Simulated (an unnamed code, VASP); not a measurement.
## Lu3AlAs4: VASP beside the unnamed code

The input INCAR:

```
  PREC = Accurate
  ENCUT = 510
  EDIFF = 1E-6
  ISMEAR = -1
  SIGMA = 0.02
  LREAL = False
  LASPH = True
  NELM = 120
  ALGO = Normal
  ISIF = 2
  LWAVE = False
  LCHARG = False
  GGA = PE
  NBANDS = 79
  GGA_COMPAT = False
```

The input KPOINTS:

```
Automatic mesh
0
Gamma
  4 4 4
```

File POSCAR:

```
Lu3AlAs4
1.0
    5.5294683955      0.0000000000      0.0000000000
    0.0000000000      5.5294683955      0.0000000000
    0.0000000000      0.0000000000      5.5294683955
Al As Lu
1 4 3
Direct
    0.0000000000      0.0000000000      0.0000000000
    0.5000000000      0.5000000000      0.5000000000
    0.0000000000      0.0000000000      0.5000000000
    0.0000000000      0.5000000000      0.0000000000
    0.5000000000      0.0000000000      0.0000000000
    0.5000000000      0.5000000000      0.0000000000
    0.5000000000      0.0000000000      0.5000000000
    0.0000000000      0.5000000000      0.5000000000
```

Input for the unnamed code:

```yaml
crystal:
  lattice:
    - [5.5294683955, 0.0, 0.0]
    - [0.0, 5.5294683955, 0.0]
    - [0.0, 0.0, 5.5294683955]
  atoms:
    - { symbol: Al, position: [0.0, 0.0, 0.0] }
    - { symbol: As, position: [0.5, 0.5, 0.5] }
    - { symbol: Lu, position: [0.5, 0.5, 0.0] }
    - { symbol: As, position: [0.0, 0.0, 0.5] }
    - { symbol: Lu, position: [0.5, 0.0, 0.5] }
    - { symbol: As, position: [0.0, 0.5, 0.0] }
    - { symbol: Lu, position: [0.0, 0.5, 0.5] }
    - { symbol: As, position: [0.5, 0.0, 0.0] }
kpoints:
  mp_grid: { grid: [4, 4, 4] }
hamiltonian:
  xc: pbe
scf:
  occupations: { method: fermi_dirac, width: 0.02 }
  n_extra_bands: 6
output:
  forces: true
  stress: true
  eigenvalues: true
```

Alike in both runs: task single point; functional PBE; k mesh 4 × 4 × 4; occupations fermi-dirac, width 0.02 eV; no spin polarisation.

```csv
,VASP,unnamed code
version,VASP 6.6.1,unnamed code
potentials or method,"VASP PAW PBE potentials, release 64 (Al, As_d, Lu)","plane waves, PAW"
plane-wave cutoff (eV),510,420
valence electrons in the cell,138,138
```

|  | VASP | unnamed code | unnamed code less VASP |
| --- | --- | --- | --- |
| pressure (GPa) | 5.1 | 4.8 | -0.34 |

Neither program's run includes spin-orbit coupling.

How long it took:

|  | VASP | unnamed code |
| --- | --- | --- |
| wall time | not given | 7.1 s |
| run on | 1 core | 2 threads |
| processor | AMD EPYC 9R45 (Zen 5) | Arm Neoverse V1 |
| launch command | `mpirun -np 1 vasp_std > vasp.out` | `dft run input.yaml --threads 2 --pin off --max-ram 3686MiB --backend cpu --events-out ev --progress --plain --runs-dir out` |

Each time is that of a single run on a shared host, so it is rough. A time includes anything else that the run computed. The unnamed code was a development build. These times show the scale of the cost.
